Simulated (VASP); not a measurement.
# Ni (P6_3/mmc) in VASP: relaxation of cell and atoms with PBE

Aim: the relaxation of cell and atoms of Ni with PBE.

All numbers are computed with VASP 6.6.1; they aren't measurements. Logs are shortened: lines on timing, memory, paths and dates and some standing lists are left out, and cuts for length are marked.

### 1 The cell of the first run

It takes space group P6_3/mmc (No. 194, hexagonal). The conventional cell has a = 2.489 Å, b = 2.489 Å, c = 4.079 Å, α = 90.00°, β = 90.00°, γ = 120.00°. Within 3.3 Å of Ni (site symmetry -6m2) lie 12 Ni at 2.49 Å.

This isn't the form of Ni at room conditions, which is fcc.

### 2 Relaxation of cell and atoms, PBE, collinear spin, ferromagnetic start

INCAR reads:

```
ALGO = Normal
EDIFF = 1E-6
EDIFFG = -0.01
ENCUT = 600
GGA = PE
IBRION = 2
ISIF = 3
ISMEAR = 0
ISPIN = 2
LASPH = T
LCHARG = F
LMAXMIX = 4
LORBIT = 11
LREAL = F
LWAVE = F
MAGMOM = 0.83 0.83
NELM = 150
NSW = 80
PREC = Accurate
SIGMA = 0.1
```

KPOINTS reads:

```
k-points
0
Gamma
  18 18 10
```

POSCAR reads:

```
Ni
1.0
    2.4889392312      0.0000000000      0.0000000000
   -1.2444696156      2.1554846027      0.0000000000
    0.0000000000      0.0000000000      4.0792195475
Ni
2
Direct
    0.3333333333      0.6666666667      0.2500000000
    0.6666666667      0.3333333333      0.7500000000
```

Potentials or basis: VASP PAW PBE potentials, release 64 (Ni).

Started as:

```bash
cat potpaw_PBE.64/Ni/POTCAR > POTCAR
mpirun -np 1 vasp_std > vasp.out
```

OUTCAR:

```text
EDIFF = 1E-6
   EDIFFG = -0.01
   ENCUT = 600
   GGA = PE
   IBRION = 2
   ISIF = 3
   ISMEAR = 0
   ISPIN = 2
   LASPH = T
   LORBIT = 11
   LREAL = F
   NELM = 150
   NSW = 80
   PREC = Accurate

 ion  position               nearest neighbor table
   1  0.333  0.667  0.250-   2 2.49   2 2.49   2 2.49   2 2.49   2 2.49   2 2.49
   2  0.667  0.333  0.750-   1 2.49   1 2.49   1 2.49   1 2.49   1 2.49   1 2.49

  LATTYP: Found a hexagonal cell.
 ALAT       =     2.4889392312
 C/A-ratio  =     1.6389389891

  Lattice vectors:

 A1 = (   2.4889392312,   0.0000000000,   0.0000000000)
 A2 = (  -1.2444696156,   2.1554846027,   0.0000000000)
 A3 = (   0.0000000000,   0.0000000000,   4.0792195475)

Analysis of symmetry for initial positions (statically):
=====================================================================
 Subroutine PRICEL returns:
 Original cell was already a primitive cell.

 Routine SETGRP: Setting up the symmetry group for a
 hexagonal supercell.

 Subroutine GETGRP returns: Found 24 space group operations
 (whereof 12 operations were pure point group operations)
 out of a pool of 24 trial point group operations.

The static configuration has the point symmetry D_3d.
 The point group associated with its full space group is D_6h.

Analysis of symmetry for dynamics (positions and initial velocities):
=====================================================================
 Subroutine PRICEL returns:
 Original cell was already a primitive cell.

 Routine SETGRP: Setting up the symmetry group for a
 hexagonal supercell.

 Subroutine GETGRP returns: Found 24 space group operations
 (whereof 12 operations were pure point group operations)
 out of a pool of 24 trial point group operations.

The dynamic configuration has the point symmetry D_3d.
 The point group associated with its full space group is D_6h.

Analysis of structural, dynamic, and magnetic symmetry:
=====================================================================
 Subroutine PRICEL returns:
 Original cell was already a primitive cell.

 Routine SETGRP: Setting up the symmetry group for a
 hexagonal supercell.

 Subroutine GETGRP returns: Found 24 space group operations
 (whereof 12 operations were pure point group operations)
 out of a pool of 24 trial point group operations.

The overall configuration has the point symmetry D_3d.
 The point group associated with its full space group is D_6h.

 Subroutine INISYM returns: Found 24 space group operations
 (whereof 12 operations are pure point group operations),
 and found     1 'primitive' translations

----------------------------------------------------------------------------------------

                                     Primitive cell

  volume of cell :      21.8845

  direct lattice vectors                    reciprocal lattice vectors
     2.488939231  0.000000000  0.000000000     0.401777588  0.231966398  0.000000000
    -1.244469616  2.155484603  0.000000000     0.000000000  0.463932797  0.000000000
     0.000000000  0.000000000  4.079219548     0.000000000  0.000000000  0.245144932

  length of vectors
     2.488939231  2.488939231  4.079219548     0.463932797  0.463932797  0.245144932

  position of ions in fractional coordinates (direct lattice)
     0.333333333  0.666666667  0.250000000
     0.666666667  0.333333333  0.750000000

  ion indices of the primitive-cell ions
   primitive index   ion index
                 1           1
                 2           2

----------------------------------------------------------------------------------------

 KPOINTS: k-points

Automatic generation of k-mesh.
 Grid dimensions read from file:
 generate k-points for:   18   18   10

 Generating k-lattice:

  Cartesian coordinates                     Fractional coordinates (reciprocal lattice)
     0.022320977  0.012887022  0.000000000     0.055555556 -0.000000000  0.000000000
     0.000000000  0.025774044  0.000000000     0.000000000  0.055555556  0.000000000
     0.000000000  0.000000000  0.024514493     0.000000000  0.000000000  0.100000000

  Length of vectors
     0.025774044  0.025774044  0.024514493

  Shift w.r.t. Gamma in fractional coordinates (k-lattice)
     0.000000000  0.000000000  0.000000000

 Subroutine IBZKPT returns following result:
 ===========================================

 Found    222 irreducible k-points:

 Following reciprocal coordinates:
            Coordinates               Weight
  0.000000  0.000000  0.000000      1.000000
  0.055556  0.000000  0.000000      6.000000
  0.111111  0.000000  0.000000      6.000000
  0.166667 -0.000000  0.000000      6.000000
  0.222222 -0.000000  0.000000      6.000000
  0.277778 -0.000000  0.000000      6.000000
[... 16 lines left out ...]
  0.333333  0.111111  0.000000     12.000000
  0.388889  0.111111  0.000000     12.000000
 [... further k-points ...]
   k-points           NKPTS =    222   k-points in BZ     NKDIM =    222   number of bands    NBANDS=     15
   number of dos      NEDOS =    301   number of ions     NIONS =      2
   total plane-waves  NPLWV =  14400
   dimension x,y,z NGX =    20 NGY =   20 NGZ =   36
   dimension x,y,z NGXF=    40 NGYF=   40 NGZF=   72
   ions per type =               2
   NGX,Y,Z   is equivalent  to a cutoff of  13.36, 13.36, 14.67 a.u.
   NGXF,Y,Z  is equivalent  to a cutoff of  26.72, 26.72, 29.34 a.u.
 SYSTEM =  unknown system
   PREC   = accura    normal or accurate (medium, high low for compatibility)
   ISTART =      0    job   : 0-new  1-cont  2-samecut
   ICHARG =      2    charge: 1-file 2-atom 10-const
   ISPIN  =      2    spin polarized calculation?
   LNONCOLLINEAR =      F non collinear calculations
   LSORBIT =      F    spin-orbit coupling
   LASPH  =      T    aspherical Exc in radial PAW
   ENCUT  =  600.0 eV  44.10 Ry    6.64 a.u.   4.97  4.97  8.15*2*pi/ulx,y,z
   NELM   =    150;   NELMIN=  2; NELMDL= -5     # of ELM steps
   EDIFF  = 0.1E-05   stopping-criterion for ELM
   LREAL  =      F    real-space projection
   EDIFFG = -.1E-01   stopping-criterion for IOM
   NSW    =     80    number of steps for IOM
   IBRION =      2    ionic relax: 0-MD 1-quasi-New 2-CG
   NFREE  =      1    steps in history (QN), initial steepest desc. (CG)
   ISIF   =      3    stress and relaxation
   ISYM   =      2    0-nonsym 1-usesym 2-fastsym
   POTIM  = 0.5000    time-step for ionic-motion
   TEBEG  =    0.0;   TEEND  =   0.0 temperature during run
   PSTRESS=    0.0 pullay stress
   NELECT =      20.0000    total number of electrons
   NUPDOWN=      -1.0000    fix difference up-down
   EMIN   =  10.00;   EMAX   =-10.00  energy-range for DOS
   EFERMI =   0.00;   METHOD = LEGACY
   ISMEAR =     0;   SIGMA  =   0.10  broadening in eV -4-tet -1-fermi 0-gaus
   EFERMI_NEDOS =   21; number of points for ismear=-14 and -15
   IALGO  =     38    algorithm
   IMIX   =      4    mixing-type and parameters
     AMIX     =   0.40;   BMIX     =  1.00
     AMIX_MAG =   1.60;   BMIX_MAG =  1.00
  volume/ion in A,a.u.               =      10.94        73.84
  Fermi-wavevector in a.u.,A,eV,Ry     =   1.588691  3.002190 34.340270  2.523939
  Thomas-Fermi vector in A             =   2.687655
   LORBIT       =     11    0 simple, 1 ext, 2 COOP (PROOUT), +10 PAW based schemes
   GGA     = PE    functional components
   LHFCALC =     F    Hartree Fock is set to
   AEXX    =    0.0000 exact exchange contribution
   IVDW    =     0    specifies the selected vdW correction
   LEPSILON=     F    determine dielectric tensor
   LRPA    =     F    only Hartree local field effects (RPA)
 conjugate gradient relaxation of ions
 spin polarized calculation
 Gauss-broadening in eV      SIGMA  =   0.10
  energy-cutoff  :      600.00
  volume of cell :       21.88
 maximum number of plane-waves:       762
 NGX is ok and might be reduce to    20
   NGX =  9   NGY =  9   NGZ = 17

--------------------------------------- Ionic step        1  -------------------------------------------

 number of electron      19.9999997 magnetization       1.2246605

 Free energy of the ion-electron system (eV)
  ---------------------------------------------------
  ext. energy  EPLUGINS =         0.00000000
  ---------------------------------------------------
  free energy    TOTEN  =       -10.89783208 eV

  energy without entropy =      -10.87496815  energy(sigma->0) =      -10.88640012

------------------------ aborting loop because EDIFF is reached ----------------------------------------

  FORCE on cell =-STRESS in cart. coord.  units (eV):
  Direction    XX          YY          ZZ          XY          YZ          ZX
  --------------------------------------------------------------------------------------
  -------------------------------------------------------------------------------------
  Total       -0.1309588     -0.1309588     -0.0003172     -0.0000000      0.0000000      0.0000000
  in kB       -9.5875761     -9.5875761     -0.0232249     -0.0000000      0.0000000      0.0000000
  external PRESSURE =      -6.3994590 kB  Pullay stress =       0.0000000 kB
[... 165 lines left out ...]
  energy  without entropy=      -10.8756163890  energy(sigma->0) =      -10.88688893

--------------------------------------- Ionic step        6  -------------------------------------------

 number of electron      19.9999997 magnetization       1.2239976

 Free energy of the ion-electron system (eV)
  ---------------------------------------------------
  ext. energy  EPLUGINS =         0.00000000
  ---------------------------------------------------
  free energy    TOTEN  =       -10.89816087 eV

  energy without entropy =      -10.87566606  energy(sigma->0) =      -10.88691346

 E-fermi :   9.3575     XC(G=0): -13.2360

 val. band max:        9.3570542273   @ k =   0.2778   0.2222   0.0000
 cond. band min:       9.3579376464   @ k =   0.3889   0.0556   0.0000
 fundamental gap:      0.0008834192
 Fermi energy:         9.3574771548

 spin component 1

 k-point     1 :       0.0000    0.0000    0.0000
  band No.  band energies     occupation
      1       0.3449      1.00000
      2       4.5322      1.00000
      3       6.9192      1.00000
      4       7.0316      1.00000
      5       7.0316      1.00000
      6       7.2917      1.00000
      7       7.2917      1.00000
      8       7.7248      1.00000
      9       7.7248      1.00000
     10       8.6447      1.00000
     11       8.6447      1.00000
     12       8.9609      1.00000
     13      14.8723      0.00000
     14      32.0029      0.00000
     15      33.8670      0.00000
[... 399 lines left out ...]
      1       4.9487      1.00000
      2       5.2571      1.00000
      3       5.4197      1.00000
      4       6.6176      1.00000
      5       6.9128      1.00000
      6       7.0865      1.00000
      7       7.3189      1.00000
      8       8.5770      1.00000
      9       8.7454      1.00000
     10       8.7498      1.00000
     11      10.3082      0.00000
     12      13.6657      0.00000
     13      18.2958      0.00000
     14      18.9355      0.00000
     15      21.7043      0.00000

 [... further k-points ...]

 spin component 2

 k-point     1 :       0.0000    0.0000    0.0000
  band No.  band energies     occupation
      1       0.3104      1.00000
      2       4.9181      1.00000
      3       7.6064      1.00000
      4       7.6873      1.00000
      5       7.6873      1.00000
      6       7.9656      1.00000
      7       7.9656      1.00000
      8       8.3818      1.00000
      9       8.3818      1.00000
     10       8.9027      1.00000
     11       9.3416      0.58887
     12       9.3416      0.58887
     13      15.2691      0.00000
     14      31.8597      0.00000
     15      33.9573      0.00000
[... 443 lines left out ...]
  FREE ENERGIE OF THE ION-ELECTRON SYSTEM (eV)
  ---------------------------------------------------
  free  energy   TOTEN  =       -10.8981608703 eV

  energy  without entropy=      -10.8756660569  energy(sigma->0) =      -10.88691346

 reached required accuracy - stopping structural energy minimisation

 total charge

# of ion       s       p       d       tot
------------------------------------------
    1        0.495   0.493   8.318   9.306
    2        0.495   0.493   8.318   9.306
--------------------------------------------------
tot          0.990   0.986  16.636  18.612

 magnetization (x)

# of ion       s       p       d       tot
------------------------------------------
    1       -0.005  -0.025   0.654   0.624
    2       -0.005  -0.025   0.654   0.624
--------------------------------------------------
tot         -0.010  -0.050   1.309   1.248
```

Wall time 3.3 min (1 thread of Intel Xeon 6975P-C (Granite Rapids), shared host); peak memory 0.26 GiB.

Results:

```yaml
Free_energy: -10.8982 eV
Relaxed_volume: 10.91 Å³/atom
Relaxed_cell: a = 2.482 Å, b = 2.482 Å, c = 4.089 Å, α = 90.00°, β = 90.00°, γ = 120.00°
Space_group_after_relaxing_to_0.1_Å: P6_3/mmc (No. 194)
Energy_gained_by_relaxing: 0.2 meV/atom
Ionic_steps: 6
Pressure_after_relaxing: 0.0 GPa
Net_moment: 1.22 μB per cell
Site_moments: Ni +0.62 μB
Valence_electrons_inside_the_program's_atomic_spheres: Ni 9.31
```

The path:
```tsv
step	energy change (eV)	largest force (eV/Å)	pressure (GPa)	volume (Å³)
1	0.0000	0.0000	-0.64	21.88
2	-0.0002	0.0000	0.57	21.75
3	-0.0003	0.0000	0.22	21.80
4	-0.0003	0.0000	0.16	21.80
5	-0.0003	0.0000	0.03	21.82
6	-0.0003	0.0000	-0.05	21.82
```

Final structure:
```
CELL_PARAMETERS angstrom
2.48242 0.00000 0.00000
-1.24121 2.14984 0.00000
0.00000 0.00000 4.08940
ATOMIC_POSITIONS crystal
Ni 0.33333 0.66667 0.25000
Ni 0.66667 0.33333 0.75000
```
